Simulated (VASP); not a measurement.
The system is Te4W.

```
Te W
1.0
    -3.39748    3.39748    3.39748
     3.39748   -3.39748    3.39748
     3.39748    3.39748   -3.39748
Te W
4 1
Direct
  0.00000 0.00000 0.50000
  0.50000 0.00000 0.00000
  0.00000 0.50000 0.00000
  0.50000 0.50000 0.50000
  0.00000 0.00000 0.00000
```

The cell was generated, and may not be a known phase.

```yaml
Program: VASP 6.6.1
Task: relaxation of cell and atoms
Functional: PBE
Potentials_or_basis: VASP PAW PBE potentials, release 64 (Te, W_sv)
Cutoff: 600 eV
k_mesh: 8 × 8 × 8
Occupations: gaussian, width 0.1 eV
Spin: no spin polarisation
```

At the start: pressure -2.8 GPa; volume 31.37 Å³/atom.

Q: Where does the relaxation end?

A: Over 3 steps the energy falls by 15.0 meV/atom and the volume is 29.74 Å³/atom (-5.2 %); space group Im-3m (No. 229, to 0.1 Å) before and after.

The path:
```tsv
step	energy change (eV)	largest force (eV/Å)	pressure (GPa)	volume (Å³)
1	0.0000	0.0000	-2.80	156.87
2	-0.0551	0.0000	1.63	144.75
3	-0.0748	0.0000	0.01	148.68
```

Final structure:
```xyz
5
Lattice="-3.3373 3.3373 3.3373 3.3373 -3.3373 3.3373 3.3373 3.3373 -3.3373" Properties=species:S:1:pos:R:3 pbc="T T T"
Te    1.6687    1.6687   -1.6687
Te   -1.6687    1.6687    1.6687
Te    1.6687   -1.6687    1.6687
Te    1.6687    1.6687    1.6687
W     0.0000    0.0000    0.0000
```

The PBE cell relaxation behind this (5 atoms in its input) needed 3.9 min of wall time on one MPI rank of AMD EPYC 9R14 (Zen 4). Launch command: `mpirun -np 1 vasp_std > vasp.out`. The host was shared with other jobs.
